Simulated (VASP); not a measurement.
# PdPt3Se8 (P-3m1) in VASP: single point with PBE

Aim: the single point of PdPt3Se8 with PBE.

All numbers are computed with VASP 6.6.1; they aren't measurements. Logs are shortened: lines on timing, memory, paths and dates and some standing lists are left out, and cuts for length are marked.

### 1 The cell of the first run

The structure is trigonal, space group P-3m1 (No. 164). The conventional cell has a = 3.752 Å, b = 3.752 Å, c = 25.001 Å, α = 90.00°, β = 90.00°, γ = 120.00°. Within 3.3 Å of Pd (site symmetry -3m) lie 6 Se at 2.53 Å. Pt (site symmetry 3m) has 6 Se at 2.53 Å within 3.3 Å. Within 3.3 Å of Pt (site symmetry -3m) lie 6 Se at 2.53 Å. Within 3.4 Å of Se (site symmetry 3m) lie 3 Pt at 2.53 Å and 3 Se at 3.39 Å. Se (site symmetry 3m) has 3 Pt at 2.53 Å and 3 Se at 3.39 Å within 3.4 Å. Se (site symmetry 3m) has 3 Pt at 2.53 Å and 3 Se at 3.39 Å within 3.4 Å. Within 3.4 Å of Se (site symmetry 3m) lie 3 Pd at 2.53 Å and 3 Se at 3.39 Å.

### 2 Single point, PBE

Input file INCAR:

```
SYSTEM = PdPt3Se8
ALGO     = Normal         ! electronic algorithm
EDIFF    = 1E-6           ! SCF threshold, eV
ENCUT    = 500            ! plane-wave cutoff, eV
GGA      = PE             ! functional
GGA_COMPAT= .False.      
ISIF     = 2              ! what is computed and relaxed
ISMEAR   = 0              ! smearing method
LASPH    = .True.         ! aspherical terms in the spheres
LCHARG   = .False.        ! write CHGCAR
LREAL    = .False.        ! projectors in reciprocal space
LWAVE    = .False.        ! write WAVECAR
NBANDS   = 56             ! bands
NELM     = 120            ! most SCF steps
PREC     = Accurate       ! precision mode
SIGMA    = 0.01           ! smearing width, eV
```

Input file KPOINTS:

```
k-points
0
Gamma
  12 12 2
  0 0 0
```

Input file POSCAR:

```
PdPt3Se8
1.0
    3.7515632659      0.0000000000      0.0000000000
   -1.8757816329      3.2489490922      0.0000000000
    0.0000000000      0.0000000000     25.0013290033
Pd Pt Se
1 3 8
Direct
    0.0000000000      0.0000000000      0.5000000000
    0.0000000000      0.0000000000      0.7446146893
    0.0000000000      0.0000000000      0.0000000000
    0.0000000000      0.0000000000      0.2553853107
    0.3333333333      0.6666666667      0.7969264102
    0.3333333333      0.6666666667      0.0522663362
    0.3333333333      0.6666666667      0.3076308420
    0.3333333333      0.6666666667      0.5520914928
    0.6666666667      0.3333333333      0.9477336638
    0.6666666667      0.3333333333      0.2030735898
    0.6666666667      0.3333333333      0.4479085072
    0.6666666667      0.3333333333      0.6923691580
```

Potentials or basis: VASP PAW PBE potentials, release 64 (Pd, Pt, Se).

Command:

```
> cat potpaw_PBE.64/Pd/POTCAR potpaw_PBE.64/Pt/POTCAR potpaw_PBE.64/Se/POTCAR > POTCAR
> mpirun -np 1 vasp_std > vasp.out
```

OUTCAR:

```text
SYSTEM = PdPt3Se8
   EDIFF = 1E-6
   ENCUT = 500
   GGA = PE
   ISIF = 2
   ISMEAR = 0
   LASPH = .True.
   LREAL = .False.
   NELM = 120
   PREC = Accurate

 ion  position               nearest neighbor table
   1  0.000  0.000  0.500-   8 2.53  11 2.53   8 2.53  11 2.53  11 2.53   8 2.53
   2  0.000  0.000  0.745-  12 2.53  12 2.53  12 2.53   5 2.53   5 2.53   5 2.53
   3  0.000  0.000  0.000-   6 2.53   9 2.53   6 2.53   9 2.53   9 2.53   6 2.53
   4  0.000  0.000  0.255-   7 2.53   7 2.53   7 2.53  10 2.53  10 2.53  10 2.53
   5  0.333  0.667  0.797-   2 2.53   2 2.53   2 2.53
   6  0.333  0.667  0.052-   3 2.53   3 2.53   3 2.53
   7  0.333  0.667  0.308-   4 2.53   4 2.53   4 2.53
   8  0.333  0.667  0.552-   1 2.53   1 2.53   1 2.53
   9  0.667  0.333  0.948-   3 2.53   3 2.53   3 2.53
  10  0.667  0.333  0.203-   4 2.53   4 2.53   4 2.53
  11  0.667  0.333  0.448-   1 2.53   1 2.53   1 2.53
  12  0.667  0.333  0.692-   2 2.53   2 2.53   2 2.53

  LATTYP: Found a hexagonal cell.
 ALAT       =     3.7515632659
 C/A-ratio  =     6.6642429386

  Lattice vectors:

 A1 = (   3.7515632659,   0.0000000000,   0.0000000000)
 A2 = (  -1.8757816329,   3.2489490922,   0.0000000000)
 A3 = (   0.0000000000,   0.0000000000,  25.0013290033)

Analysis of symmetry for initial positions (statically):
=====================================================================
 Subroutine PRICEL returns:
 Original cell was already a primitive cell.

 Routine SETGRP: Setting up the symmetry group for a
 hexagonal supercell.

 Subroutine GETGRP returns: Found 12 space group operations
 (whereof 12 operations were pure point group operations)
 out of a pool of 24 trial point group operations.

The static configuration has the point symmetry D_3d.

Analysis of symmetry for dynamics (positions and initial velocities):
=====================================================================
 Subroutine PRICEL returns:
 Original cell was already a primitive cell.

 Routine SETGRP: Setting up the symmetry group for a
 hexagonal supercell.

 Subroutine GETGRP returns: Found 12 space group operations
 (whereof 12 operations were pure point group operations)
 out of a pool of 24 trial point group operations.

The dynamic configuration has the point symmetry D_3d.

 Subroutine INISYM returns: Found 12 space group operations
[... 127 lines left out ...]
   PSTRESS=    0.0 pullay stress
   NELECT =      88.0000    total number of electrons
   NUPDOWN=      -1.0000    fix difference up-down
   EMIN   =  10.00;   EMAX   =-10.00  energy-range for DOS
   EFERMI =   0.00;   METHOD = LEGACY
   ISMEAR =     0;   SIGMA  =   0.01  broadening in eV -4-tet -1-fermi 0-gaus
   EFERMI_NEDOS =   21; number of points for ismear=-14 and -15
   IALGO  =     38    algorithm
   IMIX   =      4    mixing-type and parameters
     AMIX     =   0.40;   BMIX     =  1.00
     AMIX_MAG =   1.60;   BMIX_MAG =  1.00
  volume/ion in A,a.u.               =      25.39       171.37
  Fermi-wavevector in a.u.,A,eV,Ry     =   1.082089  2.044852 15.931286  1.170916
  Thomas-Fermi vector in A             =   2.218122
   LORBIT       =      0    0 simple, 1 ext, 2 COOP (PROOUT), +10 PAW based schemes
   GGA     = PE    functional components
   LHFCALC =     F    Hartree Fock is set to
   AEXX    =    0.0000 exact exchange contribution
   IVDW    =     0    specifies the selected vdW correction
   LEPSILON=     F    determine dielectric tensor
   LRPA    =     F    only Hartree local field effects (RPA)
 non-spin polarized calculation
 Gauss-broadening in eV      SIGMA  =   0.01
  energy-cutoff  :      500.00
  volume of cell :      304.73
 maximum number of plane-waves:      7782
 NGX is ok and might be reduce to    28
   NGX = 13   NGY = 13   NGZ = 91

 number of electron      87.9999995 magnetization

 Free energy of the ion-electron system (eV)
  ---------------------------------------------------
  ext. energy  EPLUGINS =         0.00000000
  ---------------------------------------------------
  free energy    TOTEN  =       -55.90020083 eV

  energy without entropy =      -55.90020083  energy(sigma->0) =      -55.90020083

 E-fermi :   3.6031     XC(G=0):  -9.2235

 val. band max:        3.5513388590   @ k =   0.0833   0.0833   0.0000
 cond. band min:       3.9625093196   @ k =   0.2500   0.0000   0.0000
 fundamental gap:      0.4111704607
 Fermi energy:         3.6031378882

 k-point     1 :       0.0000    0.0000    0.0000
  band No.  band energies     occupation
      1     -10.8879      2.00000
      2     -10.8694      2.00000
      3     -10.8494      2.00000
      4     -10.3772      2.00000
      5      -9.1527      2.00000
      6      -9.1014      2.00000
[... 1405 lines left out ...]
     55       8.1730      0.00000
     56       8.9334      0.00000

 [... further k-points ...]

------------------------ aborting loop because EDIFF is reached ----------------------------------------

  FORCE on cell =-STRESS in cart. coord.  units (eV):
  Direction    XX          YY          ZZ          XY          YZ          ZX
  --------------------------------------------------------------------------------------
  -------------------------------------------------------------------------------------
  Total       -0.0739661     -0.0739661      0.0097864     -0.0000000      0.0000000      0.0000000
  in kB       -0.3888885     -0.3888885      0.0514533     -0.0000000      0.0000000      0.0000000
  external PRESSURE =      -0.2421079 kB  Pullay stress =       0.0000000 kB

 VOLUME and BASIS-vectors are now :
 -----------------------------------------------------------------------------
  energy-cutoff  :      500.00
  volume of cell :      304.73
      direct lattice vectors                 reciprocal lattice vectors
     3.751563266  0.000000000  0.000000000     0.266555547  0.153895917  0.000000000
    -1.875781633  3.248949092  0.000000000     0.000000000  0.307791834  0.000000000
     0.000000000  0.000000000 25.001329003     0.000000000  0.000000000  0.039997874

 POSITION                                       TOTAL-FORCE (eV/Angst)
 -----------------------------------------------------------------------------------
      0.00000      0.00000     12.50066         0.000000      0.000000      0.000000
      0.00000      0.00000     18.61636         0.000000     -0.000000      0.000936
      0.00000      0.00000      0.00000         0.000000      0.000000      0.000000
      0.00000      0.00000      6.38497         0.000000      0.000000     -0.000936
     -0.00000      2.16597     19.92422         0.000000     -0.000000     -0.003653
     -0.00000      2.16597      1.30673         0.000000      0.000000     -0.003227
     -0.00000      2.16597      7.69118         0.000000      0.000000     -0.002715
     -0.00000      2.16597     13.80302         0.000000     -0.000000      0.000010
      1.87578      1.08298     23.69460        -0.000000     -0.000000      0.003227
      1.87578      1.08298      5.07711        -0.000000      0.000000      0.003653
      1.87578      1.08298     11.19831        -0.000000      0.000000     -0.000010
      1.87578      1.08298     17.31015        -0.000000     -0.000000      0.002715
 -----------------------------------------------------------------------------------
    total drift:                               -0.000000      0.000000      0.000000

  FREE ENERGIE OF THE ION-ELECTRON SYSTEM (eV)
  ---------------------------------------------------
  free  energy   TOTEN  =       -55.9002008310 eV

  energy  without entropy=      -55.9002008310  energy(sigma->0) =      -55.90020083
```

stdout:

```text
POSCAR found type information on POSCAR PdPtSe
 POSCAR found :  3 types and      12 ions
 scaLAPACK will be used
 LDA part: xc-table for (Slater+PW92), standard interpolation
 POSCAR, INCAR and KPOINTS ok, starting setup
 FFT: planning ... GRIDC
 FFT: planning ... GRID_SOFT
 FFT: planning ... GRID
 WAVECAR not read
 entering main loop
```

Run time: 25 min. Hardware: 1 thread of Intel Xeon 8259CL, shared host; peak memory 0.75 GiB.

Results:

| Item | Value |
| --- | --- |
| Free energy | -55.9002 eV |
| Pressure | 0.0 GPa |
| Largest force | 0.004 eV/Å |
| Band gap on the k mesh | 0.41 eV (least direct gap 0.68 eV) |

Forces on the atoms (eV/Å):
```
Pd   0.000  0.000  0.000
Pt   0.000  0.000  0.001
Pt   0.000  0.000  0.000
Pt   0.000  0.000 -0.001
Se   0.000  0.000 -0.004
Se   0.000  0.000 -0.003
Se   0.000  0.000 -0.003
Se   0.000  0.000  0.000
Se   0.000  0.000  0.003
Se   0.000  0.000  0.004
Se   0.000  0.000  0.000
Se   0.000  0.000  0.003
```

Levels at points of the mesh, in eV from the valence-band top:
```csv
k point,band 41,band 42,band 43,band 44,band 45,band 46,band 47,band 48
"(0.00, 0.00, 0.00)",-0.52,-0.24,-0.24,-0.19,1.90,1.90,2.39,2.39
"(0.50, 0.00, 0.00)",-2.01,-1.83,-1.77,-1.41,1.25,1.69,1.73,1.83
"(0.00, 0.00, 0.50)",-0.50,-0.27,-0.24,-0.24,1.90,1.90,2.39,2.39
"(0.50, 0.00, 0.50)",-2.02,-2.01,-1.65,-1.44,1.25,1.69,1.72,1.83
```

Caveat: spin-orbit coupling is left out, which moves the levels of the heavy elements; this functional lacks dispersion, which binds the layers, so the pressure and a relaxed spacing across them are unreliable. A k mesh can miss the band edges.
